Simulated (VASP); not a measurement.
# SnSe2 (P-3m1) in VASP: a series of runs

Runs on SnSe2. Level: PBE. Tasks: single point, relaxation of cell and atoms.

Program: VASP 6.6.1. These are calculated values, not measurements. Logs are shortened: lines on timing, memory, paths and dates and some standing lists are left out, and cuts for length are marked.

## Step 1: The cell of the first run

It takes space group P-3m1 (No. 164, trigonal). The conventional cell has a = 3.876 Å, b = 3.876 Å, c = 6.984 Å, α = 90.00°, β = 90.00°, γ = 120.00°. Sn (site symmetry -3m) has 6 Se at 2.75 Å within 3.6 Å. Se (site symmetry 3m) has 3 Sn at 2.75 Å within 3.6 Å.

## Step 2: Single point, PBE

Contents of INCAR:

```
PREC = Accurate
ENCUT = 500
EDIFF = 1E-6
ISMEAR = 0
SIGMA = 0.01
LREAL = F
LASPH = T
NELM = 120
ALGO = Normal
ISIF = 2
LWAVE = F
LCHARG = F
GGA = PE
NBANDS = 20
GGA_COMPAT = F
```

Contents of KPOINTS:

```
Automatic mesh
0
Gamma
  6 6 4
```

Contents of POSCAR:

```
SnSe2
1.0
    3.8757629092      0.0000000000      0.0000000000
   -1.9378814546      3.3565091384      0.0000000000
    0.0000000000      0.0000000000      6.9842308184
Sn Se
1 2
Direct
    0.0000000000      0.0000000000      0.0000000000
    0.3333333333      0.6666666667      0.2279933005
    0.6666666667      0.3333333333      0.7720066995
```

Potentials or basis: VASP PAW PBE potentials, release 64 (Sn_d, Se).

Command:

```console
$ cat potpaw_PBE.64/Sn_d/POTCAR potpaw_PBE.64/Se/POTCAR > POTCAR
$ mpirun -np 1 vasp_std > vasp.out
```

OUTCAR:

```text
PREC = Accurate
   ENCUT = 500
   EDIFF = 1E-6
   ISMEAR = 0
   LREAL = F
   LASPH = T
   NELM = 120
   ISIF = 2
   GGA = PE

 ion  position               nearest neighbor table
   1  0.000  0.000  0.000-   2 2.75   3 2.75   2 2.75   3 2.75   3 2.75   2 2.75
   2  0.333  0.667  0.228-   1 2.75   1 2.75   1 2.75
   3  0.667  0.333  0.772-   1 2.75   1 2.75   1 2.75

  LATTYP: Found a hexagonal cell.
 ALAT       =     3.8757629092
 C/A-ratio  =     1.8020273639

  Lattice vectors:

 A1 = (   3.8757629092,   0.0000000000,   0.0000000000)
 A2 = (  -1.9378814546,   3.3565091384,   0.0000000000)
 A3 = (   0.0000000000,   0.0000000000,   6.9842308184)

Analysis of symmetry for initial positions (statically):
=====================================================================
 Subroutine PRICEL returns:
 Original cell was already a primitive cell.

 Routine SETGRP: Setting up the symmetry group for a
 hexagonal supercell.

 Subroutine GETGRP returns: Found 12 space group operations
 (whereof 12 operations were pure point group operations)
 out of a pool of 24 trial point group operations.

The static configuration has the point symmetry D_3d.

Analysis of symmetry for dynamics (positions and initial velocities):
=====================================================================
 Subroutine PRICEL returns:
 Original cell was already a primitive cell.

 Routine SETGRP: Setting up the symmetry group for a
 hexagonal supercell.

 Subroutine GETGRP returns: Found 12 space group operations
 (whereof 12 operations were pure point group operations)
 out of a pool of 24 trial point group operations.

The dynamic configuration has the point symmetry D_3d.

 Subroutine INISYM returns: Found 12 space group operations
 (whereof 12 operations are pure point group operations),
 and found     1 'primitive' translations

----------------------------------------------------------------------------------------

                                     Primitive cell

  volume of cell :      90.8581

  direct lattice vectors                    reciprocal lattice vectors
     3.875762909  0.000000000  0.000000000     0.258013718  0.148964290  0.000000000
    -1.937881455  3.356509138  0.000000000     0.000000000  0.297928580  0.000000000
     0.000000000  0.000000000  6.984230818     0.000000000  0.000000000  0.143179690

  length of vectors
     3.875762909  3.875762909  6.984230818     0.297928580  0.297928580  0.143179690

  position of ions in fractional coordinates (direct lattice)
     0.000000000  0.000000000  0.000000000
     0.333333333  0.666666667  0.227993301
     0.666666667  0.333333333  0.772006699

  ion indices of the primitive-cell ions
   primitive index   ion index
                 1           1
                 2           2
                 3           3

----------------------------------------------------------------------------------------

 KPOINTS: Automatic mesh

Automatic generation of k-mesh.
 Grid dimensions read from file:
 generate k-points for:    6    6    4

 Generating k-lattice:

  Cartesian coordinates                     Fractional coordinates (reciprocal lattice)
     0.043002286  0.024827382  0.000000000     0.166666667 -0.000000000  0.000000000
     0.000000000  0.049654763  0.000000000     0.000000000  0.166666667  0.000000000
     0.000000000  0.000000000  0.035794922     0.000000000  0.000000000  0.250000000

  Length of vectors
     0.049654763  0.049654763  0.035794922

  Shift w.r.t. Gamma in fractional coordinates (k-lattice)
     0.000000000  0.000000000  0.000000000

 Subroutine IBZKPT returns following result:
 ===========================================

 Found     24 irreducible k-points:

 Following reciprocal coordinates:
            Coordinates               Weight
  0.000000  0.000000  0.000000      1.000000
  0.166667  0.000000  0.000000      6.000000
  0.333333 -0.000000  0.000000      6.000000
  0.500000  0.000000  0.000000      3.000000
  0.166667  0.166667  0.000000      6.000000
  0.333333  0.166667  0.000000     12.000000
[... 16 lines left out ...]
  0.333333  0.166667  0.500000     12.000000
  0.333333  0.333333  0.500000      2.000000
   k-points           NKPTS =     24   k-points in BZ     NKDIM =     24   number of bands    NBANDS=     20
   number of dos      NEDOS =    301   number of ions     NIONS =      3
   total plane-waves  NPLWV =  42336
   dimension x,y,z NGX =    28 NGY =   28 NGZ =   54
   dimension x,y,z NGXF=    56 NGYF=   56 NGZF=  108
   ions per type =               1   2
   NGX,Y,Z   is equivalent  to a cutoff of  12.01, 12.01, 12.85 a.u.
   NGXF,Y,Z  is equivalent  to a cutoff of  24.02, 24.02, 25.71 a.u.
 SYSTEM =  unknown system
   PREC   = accura    normal or accurate (medium, high low for compatibility)
   ISTART =      0    job   : 0-new  1-cont  2-samecut
   ICHARG =      2    charge: 1-file 2-atom 10-const
   ISPIN  =      1    spin polarized calculation?
   LNONCOLLINEAR =      F non collinear calculations
   LSORBIT =      F    spin-orbit coupling
   LASPH  =      T    aspherical Exc in radial PAW
   ENCUT  =  500.0 eV  36.75 Ry    6.06 a.u.   7.07  7.07 12.73*2*pi/ulx,y,z
   NELM   =    120;   NELMIN=  2; NELMDL= -5     # of ELM steps
   EDIFF  = 0.1E-05   stopping-criterion for ELM
   LREAL  =      F    real-space projection
   EDIFFG = 0.1E-04   stopping-criterion for IOM
   NSW    =      0    number of steps for IOM
   IBRION =     -1    ionic relax: 0-MD 1-quasi-New 2-CG
   NFREE  =      0    steps in history (QN), initial steepest desc. (CG)
   ISIF   =      2    stress and relaxation
   ISYM   =      2    0-nonsym 1-usesym 2-fastsym
   POTIM  = 0.5000    time-step for ionic-motion
   TEBEG  =    0.0;   TEEND  =   0.0 temperature during run
   PSTRESS=    0.0 pullay stress
   NELECT =      26.0000    total number of electrons
   NUPDOWN=      -1.0000    fix difference up-down
   EMIN   =  10.00;   EMAX   =-10.00  energy-range for DOS
   EFERMI =   0.00;   METHOD = LEGACY
   ISMEAR =     0;   SIGMA  =   0.01  broadening in eV -4-tet -1-fermi 0-gaus
   EFERMI_NEDOS =   21; number of points for ismear=-14 and -15
   IALGO  =     38    algorithm
   IMIX   =      4    mixing-type and parameters
     AMIX     =   0.40;   BMIX     =  1.00
     AMIX_MAG =   1.60;   BMIX_MAG =  1.00
  volume/ion in A,a.u.               =      30.29       204.38
  Fermi-wavevector in a.u.,A,eV,Ry     =   1.078809  2.038654 15.834866  1.163830
  Thomas-Fermi vector in A             =   2.214758
   LORBIT       =      0    0 simple, 1 ext, 2 COOP (PROOUT), +10 PAW based schemes
   GGA     = PE    functional components
   LHFCALC =     F    Hartree Fock is set to
   AEXX    =    0.0000 exact exchange contribution
   IVDW    =     0    specifies the selected vdW correction
   LEPSILON=     F    determine dielectric tensor
   LRPA    =     F    only Hartree local field effects (RPA)
 non-spin polarized calculation
 Gauss-broadening in eV      SIGMA  =   0.01
  energy-cutoff  :      500.00
  volume of cell :       90.86
 maximum number of plane-waves:      2346
   NGX = 15   NGY = 15   NGZ = 25

 number of electron      26.0000000 magnetization

 Free energy of the ion-electron system (eV)
  ---------------------------------------------------
  ext. energy  EPLUGINS =         0.00000000
  ---------------------------------------------------
  free energy    TOTEN  =       -11.86380603 eV

  energy without entropy =      -11.86380603  energy(sigma->0) =      -11.86380603

 E-fermi :   2.6283     XC(G=0):  -8.5841

 val. band max:        2.5261275593   @ k =   0.1667   0.0000   0.0000
 cond. band min:       3.2309303208   @ k =   0.5000   0.0000   0.5000
 fundamental gap:      0.7048027615
 Fermi energy:         2.6282922420

 k-point     1 :       0.0000    0.0000    0.0000
  band No.  band energies     occupation
      1     -18.5894      2.00000
      2     -18.5894      2.00000
      3     -18.5588      2.00000
      4     -18.5491      2.00000
      5     -18.5491      2.00000
      6     -10.8142      2.00000
[... 12 lines left out ...]
     19      11.4089      0.00000
     20      11.4241      0.00000

 k-point     2 :       0.1667    0.0000    0.0000
  band No.  band energies     occupation
      1     -18.5985      2.00000
      2     -18.5815      2.00000
      3     -18.5557      2.00000
      4     -18.5512      2.00000
      5     -18.5480      2.00000
      6     -10.5671      2.00000
[... 12 lines left out ...]
     19      10.6872      0.00000
     20      11.2047      0.00000

 k-point     3 :       0.3333   -0.0000    0.0000
  band No.  band energies     occupation
      1     -18.6202      2.00000
      2     -18.5720      2.00000
      3     -18.5644      2.00000
      4     -18.5395      2.00000
      5     -18.5373      2.00000
      6      -9.9223      2.00000
[... 12 lines left out ...]
     19      10.9330      0.00000
     20      11.6773      0.00000

 k-point     4 :       0.5000    0.0000    0.0000
  band No.  band energies     occupation
      1     -18.6317      2.00000
      2     -18.5706      2.00000
      3     -18.5684      2.00000
      4     -18.5319      2.00000
      5     -18.5299      2.00000
      6      -9.3911      2.00000
[... 12 lines left out ...]
     19      11.6095      0.00000
     20      11.9713      0.00000

 k-point     5 :       0.1667    0.1667    0.0000
  band No.  band energies     occupation
      1     -18.6092      2.00000
      2     -18.5787      2.00000
      3     -18.5585      2.00000
      4     -18.5499      2.00000
      5     -18.5376      2.00000
      6     -10.1157      2.00000
[... 12 lines left out ...]
     19       9.9670      0.00000
     20      11.3333      0.00000
[... 353 lines left out ...]
      6      -9.3678      2.00000
[... 12 lines left out ...]
     19      12.0539      0.00000
     20      12.0761      0.00000

 k-point    22 :       0.1667    0.1667    0.5000
  band No.  band energies     occupation
      1     -18.6092      2.00000
      2     -18.5787      2.00000
      3     -18.5585      2.00000
      4     -18.5499      2.00000
      5     -18.5376      2.00000
      6     -10.0763      2.00000
[... 12 lines left out ...]
     19      10.5310      0.00000
     20      11.2388      0.00000

 k-point    23 :       0.3333    0.1667    0.5000
  band No.  band energies     occupation
      1     -18.6199      2.00000
      2     -18.5801      2.00000
      3     -18.5616      2.00000
      4     -18.5409      2.00000
      5     -18.5304      2.00000
      6      -9.4244      2.00000
[... 12 lines left out ...]
     19      11.0619      0.00000
     20      12.0270      0.00000

 k-point    24 :       0.3333    0.3333    0.5000
  band No.  band energies     occupation
      1     -18.6014      2.00000
      2     -18.6014      2.00000
      3     -18.5487      2.00000
      4     -18.5487      2.00000
      5     -18.5328      2.00000
      6      -9.0353      2.00000
[... 12 lines left out ...]
     19      11.3323      0.00000
     20      11.5621      0.00000

------------------------ aborting loop because EDIFF is reached ----------------------------------------

  FORCE on cell =-STRESS in cart. coord.  units (eV):
  Direction    XX          YY          ZZ          XY          YZ          ZX
  --------------------------------------------------------------------------------------
  -------------------------------------------------------------------------------------
  Total        0.0248428      0.0248428      0.0350547     -0.0000000      0.0000000      0.0000000
  in kB        0.4380734      0.4380734      0.6181492     -0.0000000      0.0000000      0.0000000
  external PRESSURE =       0.4980987 kB  Pullay stress =       0.0000000 kB

 VOLUME and BASIS-vectors are now :
 -----------------------------------------------------------------------------
  energy-cutoff  :      500.00
  volume of cell :       90.86
      direct lattice vectors                 reciprocal lattice vectors
     3.875762909  0.000000000  0.000000000     0.258013718  0.148964290  0.000000000
    -1.937881455  3.356509138  0.000000000     0.000000000  0.297928580  0.000000000
     0.000000000  0.000000000  6.984230818     0.000000000  0.000000000  0.143179690

 POSITION                                       TOTAL-FORCE (eV/Angst)
 -----------------------------------------------------------------------------------
      0.00000      0.00000      0.00000         0.000000      0.000000      0.000000
     -0.00000      2.23767      1.59236         0.000000     -0.000000      0.012038
      1.93788      1.11884      5.39187        -0.000000      0.000000     -0.012038
 -----------------------------------------------------------------------------------
    total drift:                               -0.000000     -0.000000      0.000000

  FREE ENERGIE OF THE ION-ELECTRON SYSTEM (eV)
  ---------------------------------------------------
  free  energy   TOTEN  =       -11.8638060261 eV

  energy  without entropy=      -11.8638060261  energy(sigma->0) =      -11.86380603
```

Wall time 39 s (1 thread of Intel Xeon 8481C, shared host); peak memory 0.21 GiB.

Results:

| Quantity | Value |
| --- | --- |
| Free energy | -11.8638 eV |
| Pressure | 0.0 GPa |
| Largest force | 0.012 eV/Å |
| Band gap on the k mesh | 0.70 eV (least direct gap 1.08 eV) |

Forces on the atoms (eV/Å):
```
Sn   0.000  0.000  0.000
Se   0.000  0.000  0.012
Se   0.000  0.000 -0.012
```

Caveat: semilocal functionals underestimate gaps, and a narrow one can read as zero; spin-orbit coupling is left out, which moves the levels of the heavy elements; this functional lacks dispersion, which binds layers or chains, so the pressure and a relaxed spacing across them are unreliable.

(Continued in part 2 of 2.)
